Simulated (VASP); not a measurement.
Write the native input for VASP 6.6.1 that does the following.

- Task: single point
- Functional: r2SCAN
- Potentials or basis: VASP PAW PBE potentials, release 64 (Fe)
- Cutoff: 520 eV
- k mesh: 18 × 18 × 18
- Occupations: fermi-dirac, width 0.1 eV
- Spin: no spin polarisation
- Dipole correction: no
- Further INCAR settings: ALGO = Normal; EDIFF = 1e-07; NBANDS = 10

Fe:

```xyz
1
Lattice="0.0000 1.6832 1.6832 1.6832 0.0000 1.6832 1.6832 1.6832 0.0000" Properties=species:S:1:pos:R:3 pbc="T T T"
Fe    0.0000    0.0000    0.0000
```

This cell differs from its parent crystal: volume scaled by 0.96.

One way to write it, as run:

POSCAR

```
Fe
1.0
    0.0000000000      1.6832090964      1.6832090964
    1.6832090964      0.0000000000      1.6832090964
    1.6832090964      1.6832090964      0.0000000000
Fe
1
Direct
    0.0000000000      0.0000000000      0.0000000000
```

INCAR.step1

```
SYSTEM = Fe
PREC     = Accurate       ! precision mode
ENCUT    = 520            ! plane-wave cutoff, eV
ISMEAR   = -1             ! smearing method
SIGMA    = 0.1            ! smearing width, eV
LREAL    = .FALSE.        ! projectors in reciprocal space
LASPH    = .TRUE.         ! aspherical terms in the spheres
NELM     = 100            ! most SCF steps
NBANDS   = 10             ! bands
GGA      = PE             ! functional
ALGO     = Normal         ! electronic algorithm
EDIFF    = 1E-4           ! SCF threshold, eV
LWAVE    = .TRUE.         ! write WAVECAR
LCHARG   = .FALSE.        ! write CHGCAR
```

INCAR.step2

```
SYSTEM = Fe
PREC     = Accurate       ! precision mode
ENCUT    = 520            ! plane-wave cutoff, eV
EDIFF    = 1E-7           ! SCF threshold, eV
ISMEAR   = -1             ! smearing method
SIGMA    = 0.1            ! smearing width, eV
LREAL    = .FALSE.        ! projectors in reciprocal space
LASPH    = .TRUE.         ! aspherical terms in the spheres
NELM     = 100            ! most SCF steps
ALGO     = Normal         ! electronic algorithm
ISIF     = 2              ! what is computed and relaxed
LWAVE    = .FALSE.        ! write WAVECAR
LCHARG   = .FALSE.        ! write CHGCAR
METAGGA  = R2SCAN         ! meta-GGA
LMIXTAU  = .TRUE.       
NBANDS   = 10             ! bands
ISTART   = 1
```

KPOINTS

```
regular mesh
0
G
  18 18 18
  0 0 0
```

Potentials or basis: VASP PAW PBE potentials, release 64 (Fe).

Run with:

```sh
$ cat potpaw_PBE.64/Fe/POTCAR > POTCAR
$ cp INCAR.step1 INCAR
$ mpirun -np 1 vasp_std > vasp.out
$ cp INCAR.step2 INCAR
$ mpirun -np 1 vasp_std > vasp.out
```

Results of the run:

```yaml
Pressure: 14.7 GPa
Band_gap_on_the_k_mesh: zero (band 4 reaches 8.94 eV, above the bottom of band 5 at 6.66 eV)
```

Caveat: the PAW data sets were made with another functional, which shifts forces and pressure a little; the run has no spin polarisation.

It took 37 s on 1 thread of Intel(R) Xeon(R) Platinum 8488C (Sapphire Rapids) (shared host), peak memory 0.14 GiB.
